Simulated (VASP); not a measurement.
# Ag (P6_3/mmc) in VASP: single point with LDA

Aim: the single point of Ag with LDA.

Everything below comes from runs of VASP 6.6.1. Logs are shortened: lines on timing, memory, paths and dates and some standing lists are left out, and cuts for length are marked.

## 1. The cell of the first run

Symmetry: P6_3/mmc, No. 194, hexagonal system. The conventional cell has a = 2.930 Å, b = 2.930 Å, c = 4.790 Å, α = 90.00°, β = 90.00°, γ = 120.00°. Within 3.9 Å of Ag (site symmetry -6m2) lie 12 Ag at 2.93 Å.

This isn't the form of Ag at room conditions, which is fcc.

## 2. Single point, LDA

The input, INCAR:

```
SYSTEM = Ag
ALGO     = Normal         ! electronic algorithm
EDIFF    = 1E-6           ! SCF threshold, eV
ENCUT    = 500            ! plane-wave cutoff, eV
GGA      = CA             ! functional
GGA_COMPAT= .False.      
ISIF     = 2              ! what is computed and relaxed
ISMEAR   = 0              ! smearing method
LASPH    = .True.         ! aspherical terms in the spheres
LCHARG   = .True.         ! write CHGCAR
LELF     = .True.         ! ELF
LREAL    = .False.        ! projectors in reciprocal space
LVHAR    = .True.       
LWAVE    = .False.        ! write WAVECAR
NBANDS   = 18             ! bands
NELM     = 120            ! most SCF steps
PREC     = Accurate       ! precision mode
SIGMA    = 0.05           ! smearing width, eV
```

The input, KPOINTS:

```
k-points
0
Gamma
  9 9 5
  0 0 0
```

The input, POSCAR:

```
Ag
1.0
    2.9300000000      0.0000000000      0.0000000000
   -1.4650000000      2.5374540000      0.0000000000
    0.0000000000      0.0000000000      4.7900000000
Ag
2
Direct
    0.3333333333      0.6666666667      0.2500000000
    0.6666666667      0.3333333333      0.7500000000
```

Potentials or basis: VASP PAW LDA potentials, release 64 (Ag).

Command:

```
$ cat potpaw_LDA.64/Ag/POTCAR > POTCAR
$ mpirun -np 1 vasp_std > vasp.out
```

OUTCAR:

```text
SYSTEM = Ag
   EDIFF = 1E-6
   ENCUT = 500
   GGA = CA
   ISIF = 2
   ISMEAR = 0
   LASPH = .True.
   LREAL = .False.
   NELM = 120
   PREC = Accurate

 ion  position               nearest neighbor table
   1  0.333  0.667  0.250-   2 2.93   2 2.93   2 2.93   2 2.93   2 2.93   2 2.93
   2  0.667  0.333  0.750-   1 2.93   1 2.93   1 2.93   1 2.93   1 2.93   1 2.93

  LATTYP: Found a hexagonal cell.
 ALAT       =     2.9300000000
 C/A-ratio  =     1.6348122867

  Lattice vectors:

 A1 = (   2.9300000000,   0.0000000000,   0.0000000000)
 A2 = (  -1.4650000000,   2.5374540000,   0.0000000000)
 A3 = (   0.0000000000,   0.0000000000,   4.7900000000)

Analysis of symmetry for initial positions (statically):
=====================================================================
 Subroutine PRICEL returns:
 Original cell was already a primitive cell.

 Routine SETGRP: Setting up the symmetry group for a
 hexagonal supercell.

 Subroutine GETGRP returns: Found 24 space group operations
 (whereof 12 operations were pure point group operations)
 out of a pool of 24 trial point group operations.

The static configuration has the point symmetry D_3d.
 The point group associated with its full space group is D_6h.

Analysis of symmetry for dynamics (positions and initial velocities):
=====================================================================
 Subroutine PRICEL returns:
 Original cell was already a primitive cell.

 Routine SETGRP: Setting up the symmetry group for a
 hexagonal supercell.

 Subroutine GETGRP returns: Found 24 space group operations
 (whereof 12 operations were pure point group operations)
 out of a pool of 24 trial point group operations.

The dynamic configuration has the point symmetry D_3d.
 The point group associated with its full space group is D_6h.

 Subroutine INISYM returns: Found 24 space group operations
 (whereof 12 operations are pure point group operations),
 and found     1 'primitive' translations

----------------------------------------------------------------------------------------

                                     Primitive cell

  volume of cell :      35.6124

  direct lattice vectors                    reciprocal lattice vectors
     2.930000000  0.000000000  0.000000000     0.341296928  0.197047907  0.000000000
    -1.465000000  2.537454000  0.000000000     0.000000000  0.394095814  0.000000000
     0.000000000  0.000000000  4.790000000     0.000000000  0.000000000  0.208768267

  length of vectors
     2.930000000  2.929999625  4.790000000     0.394095764  0.394095814  0.208768267

[... 81 lines left out ...]
   LREAL  =      F    real-space projection
   EDIFFG = 0.1E-04   stopping-criterion for IOM
   NSW    =      0    number of steps for IOM
   IBRION =     -1    ionic relax: 0-MD 1-quasi-New 2-CG
   NFREE  =      0    steps in history (QN), initial steepest desc. (CG)
   ISIF   =      2    stress and relaxation
   ISYM   =      2    0-nonsym 1-usesym 2-fastsym
   POTIM  = 0.5000    time-step for ionic-motion
   TEBEG  =    0.0;   TEEND  =   0.0 temperature during run
   PSTRESS=    0.0 pullay stress
   NELECT =      22.0000    total number of electrons
   NUPDOWN=      -1.0000    fix difference up-down
   EMIN   =  10.00;   EMAX   =-10.00  energy-range for DOS
   EFERMI =   0.00;   METHOD = LEGACY
   ISMEAR =     0;   SIGMA  =   0.05  broadening in eV -4-tet -1-fermi 0-gaus
   EFERMI_NEDOS =   21; number of points for ismear=-14 and -15
   IALGO  =     38    algorithm
   IMIX   =      4    mixing-type and parameters
     AMIX     =   0.40;   BMIX     =  1.00
     AMIX_MAG =   1.60;   BMIX_MAG =  1.00
  volume/ion in A,a.u.               =      17.81       120.16
  Fermi-wavevector in a.u.,A,eV,Ry     =   1.394276  2.634799 26.449785  1.944004
  Thomas-Fermi vector in A             =   2.517840
   LORBIT       =      0    0 simple, 1 ext, 2 COOP (PROOUT), +10 PAW based schemes
   GGA     = CA    functional components
   LHFCALC =     F    Hartree Fock is set to
   AEXX    =    0.0000 exact exchange contribution
   IVDW    =     0    specifies the selected vdW correction
   LEPSILON=     F    determine dielectric tensor
   LRPA    =     F    only Hartree local field effects (RPA)
 non-spin polarized calculation
 Gauss-broadening in eV      SIGMA  =   0.05
  energy-cutoff  :      500.00
  volume of cell :       35.61
 maximum number of plane-waves:       917
 NGX is ok and might be reduce to    24

 number of electron      22.0000005 magnetization

 Free energy of the ion-electron system (eV)
  ---------------------------------------------------
  ext. energy  EPLUGINS =         0.00000000
  ---------------------------------------------------
  free energy    TOTEN  =        -7.46442431 eV

  energy without entropy =       -7.46410310  energy(sigma->0) =       -7.46426370

 E-fermi :   7.5190     XC(G=0): -12.3300

 val. band max:        7.4701348283   @ k =   0.1111   0.1111   0.2000
 cond. band min:       7.8281899748   @ k =   0.2222   0.0000   0.2000
 fundamental gap:      0.3580551466
 Fermi energy:         7.5190310562

 k-point     1 :       0.0000    0.0000    0.0000
  band No.  band energies     occupation
      1       0.0364      2.00000
      2       1.4151      2.00000
      3       2.9191      2.00000
      4       3.0102      2.00000
      5       3.0102      2.00000
      6       3.2316      2.00000
[... 481 lines left out ...]
      5       3.0109      2.00000
      6       3.0109      2.00000
[... 10 lines left out ...]
     17      20.3452      0.00000
     18      20.3452      0.00000

 [... further k-points ...]

------------------------ aborting loop because EDIFF is reached ----------------------------------------

  FORCE on cell =-STRESS in cart. coord.  units (eV):
  Direction    XX          YY          ZZ          XY          YZ          ZX
  --------------------------------------------------------------------------------------
  -------------------------------------------------------------------------------------
  Total       -2.5378914     -2.5378905     -2.1851954      0.0000000      0.0000000      0.0000000
  in kB     -114.1779662   -114.1779272    -98.3104195      0.0000000      0.0000000      0.0000000
  external PRESSURE =    -108.8887710 kB  Pullay stress =       0.0000000 kB

 VOLUME and BASIS-vectors are now :
 -----------------------------------------------------------------------------
  energy-cutoff  :      500.00
  volume of cell :       35.61
      direct lattice vectors                 reciprocal lattice vectors
     2.930000000  0.000000000  0.000000000     0.341296928  0.197047907  0.000000000
    -1.465000000  2.537454000  0.000000000     0.000000000  0.394095814  0.000000000
     0.000000000  0.000000000  4.790000000     0.000000000  0.000000000  0.208768267

 POSITION                                       TOTAL-FORCE (eV/Angst)
 -----------------------------------------------------------------------------------
     -0.00000      1.69164      1.19750         0.000000      0.000000      0.000000
      1.46500      0.84582      3.59250        -0.000000      0.000000      0.000000
 -----------------------------------------------------------------------------------
    total drift:                               -0.000000      0.000000     -0.000000

  FREE ENERGIE OF THE ION-ELECTRON SYSTEM (eV)
  ---------------------------------------------------
  free  energy   TOTEN  =        -7.4644243090 eV

  energy  without entropy=       -7.4641030985  energy(sigma->0) =       -7.46426370
```

stdout:

```text
POSCAR found type information on POSCAR Ag
 POSCAR found :  1 types and       2 ions
 scaLAPACK will be used
 LDA part: xc-table for (Slater(with rela. corr.)+CA(PZ))
 , standard interpolation
 POSCAR, INCAR and KPOINTS ok, starting setup
 FFT: planning ... GRIDC
 FFT: planning ... GRID_SOFT
 FFT: planning ... GRID
 WAVECAR not read
 entering main loop
```

It took 15 s on 1 thread of Intel Xeon (Emerald Rapids), shared host; peak memory 0.14 GiB.

What came out:

* Free energy: -7.4644 eV
* Pressure: -10.9 GPa
* Band gap on the k mesh: zero (bands 11 and 12 overlap by 6.97 eV)

Levels at points of the mesh, in eV from the Fermi level:
| k point | band 7 | band 8 | band 9 | band 10 | band 11 | band 12 | band 13 | band 14 | band 15 | band 16 |
| --- | --- | --- | --- | --- | --- | --- | --- | --- | --- | --- |
| (0.00, 0.00, 0.00) | -4.29 | -3.95 | -3.95 | -3.00 | -3.00 | -0.29 | 3.34 | 15.60 | 17.40 | 17.67 |

Caveat: the cell stands under tension.

The gap in the log of VASP goes by the Fermi energy; the results here count the filled bands.